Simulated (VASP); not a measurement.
## Si (a cell with a defect): single point with LDA

Si (a cell with a defect):

```
Si
1.0
     0.00000    5.43000    5.43000
     5.43000    0.00000    5.43000
     5.43000    5.43000    0.00000
Si
17
Cartesian
  -0.8459 -0.4037 0.2143
  0.7901 0.6583 1.8011
  1.7325 2.1773 0.4246
  3.2105 3.5235 1.4707
  2.0016 -0.7334 3.0826
  3.2505 0.8756 4.2420
  4.3517 1.8416 2.5213
  5.3772 3.6254 4.9017
  -0.6904 2.1265 2.6208
  0.4611 3.5411 4.0517
  1.9094 4.8851 2.8249
  3.1083 6.7084 4.0268
  1.3787 2.1051 5.5135
  3.3213 3.1696 6.5946
  3.5218 5.5556 6.3192
  5.7535 5.4550 6.2134
  6.5515 7.9746 8.5312
```

| Quantity | Value |
| --- | --- |
| Program | VASP 6.6.1 |
| Task | single point |
| Functional | LDA |
| Potentials or basis | VASP PAW LDA potentials, release 64 (Si) |
| Cutoff | 520 eV |
| k mesh | 2 × 2 × 2 |
| Occupations | fermi-dirac, width 0.05 eV |
| Spin | no spin polarisation |
| Dipole correction | no |
| Further INCAR settings | LREAL = Auto; ALGO = Normal; EDIFF = 1e-06; NBANDS = 48 |

The pressure is -0.7 GPa. The largest force is 2.492 eV/Å and the band gap on the k mesh is zero (bands 34 and 35 overlap by 0.12 eV).

Forces on the atoms (eV/Å):
```
Si   1.045 -0.936  0.038
Si  -1.338 -1.040 -1.385
Si  -0.428  0.683 -1.380
Si   0.582  1.137  0.114
Si   0.542 -0.498  0.215
Si  -0.963  0.180  1.049
Si   0.478 -0.131 -0.233
Si  -0.297 -0.820  0.072
Si  -0.371  0.717  0.801
Si  -0.821  1.428  0.380
Si  -0.251  0.576 -0.446
Si  -1.373 -1.212  0.082
Si   1.744 -1.127  0.684
Si  -0.438  0.716 -1.071
Si  -0.782  0.093  0.228
Si   2.240  0.669  0.861
Si   0.430 -0.436 -0.008
```

Stress tensor (GPa, compression positive):
```
 0.07 -1.31 -1.52
-1.31  0.10 -1.12
-1.52 -1.12 -2.12
```

Levels at points of the mesh, in eV from the Fermi level:
```
           k point  band 31  band 32  band 33  band 34  band 35  band 36  band 37  band 38
(0.00, 0.00, 0.00)    -0.93    -0.83    -0.65    -0.14     0.09     0.26     0.33     0.47
(0.50, 0.00, 0.00)    -1.25    -0.80    -0.19    -0.13     0.30     0.53     0.72     0.95
(0.00, 0.50, 0.00)    -1.06    -0.80    -0.67    -0.35    -0.07     0.37     0.64     0.91
(0.00, 0.00, 0.50)    -1.10    -0.90    -0.54    -0.40     0.45     0.60     0.95     1.07
(0.50, 0.50, 0.50)    -1.18    -0.79    -0.64    -0.19     0.13     0.64     0.82     0.96
(0.50, 0.50, 0.00)    -1.57    -1.06    -0.99    -0.09     0.66     0.98     1.31     1.33
(0.00, 0.50, 0.50)    -1.35    -1.16    -0.39     0.05     0.20     0.95     1.28     1.35
(0.50, 0.00, 0.50)    -1.39    -1.03    -0.55    -0.35     0.28     0.99     1.05     1.27
```

Wall time 100 s on 1 thread of AMD EPYC 9R45 96-Core Processor (Zen 5) (shared host), peak memory 0.34 GiB.

Caveat: the k points lie up to 0.50 Å⁻¹ apart.
